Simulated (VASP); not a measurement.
Wanted: the native input for a VASP 6.6.1 run.

| Property | Result |
| --- | --- |
| Task | single point |
| Functional | PBE |
| Dispersion | D3(BJ) |
| Potentials or basis | VASP PAW PBE potentials, release 64 (Zr_sv, S) |
| Cutoff | 400 eV |
| k mesh | 9 × 9 × 1 |
| Occupations | gaussian, width 0.02 eV |
| Spin | no spin polarisation |
| Dipole correction | yes |
| Further INCAR settings | ALGO = Normal; EDIFF = 1e-06; NBANDS = 33; NELMDL = -8 |

The structure of ZrS2 lies in POSCAR:

```
ZrS2
1.0
    3.5414302876      0.0000000000      0.0000000000
   -1.7707151438      3.0669685948      0.0000000000
    0.0000000000      0.0000000000     45.2055913936
Zr S
2 4
Direct
    0.0000000000      0.0000000000      0.4344171510
    0.0000000000      0.0000000000      0.5655828490
    0.3333333333      0.6666666667      0.4691590414
    0.3333333333      0.6666666667      0.3995340909
    0.6666666667      0.3333333333      0.6004659091
    0.6666666667      0.3333333333      0.5308409586
```

These files were run (other wordings do the same):

INCAR

```
ALGO = Normal ; DIPOL = 0.5 0.5 0.500
EDIFF = 1E-6 ; ENCUT = 400
GGA = PE ; GGA_COMPAT = F
IDIPOL = 3 ; ISIF = 2
ISMEAR = 0 ; IVDW = 12
LASPH = T ; LCHARG = F
LDIPOL = T ; LREAL = F
LWAVE = F ; NBANDS = 33
NELM = 120 ; NELMDL = -8
PREC = Accurate ; SIGMA = 0.02
```

KPOINTS

```
k-points
0
Gamma
  9 9 1
```

Potentials or basis: VASP PAW PBE potentials, release 64 (Zr_sv, S).

Command:

```sh
$ cat potpaw_PBE.64/Zr_sv/POTCAR potpaw_PBE.64/S/POTCAR > POTCAR
$ mpirun -np 1 vasp_std > vasp.out
```

Results of the run:

The band gap on the k mesh is 0.65 eV (least direct gap 0.96 eV) and the dispersion energy per atom is -0.309 eV.

Caveat: semilocal functionals underestimate gaps, and a narrow one can read as zero.

Wall time 3.9 min on 1 thread of Intel Xeon 8259CL, on a shared host, peak memory 0.48 GiB.
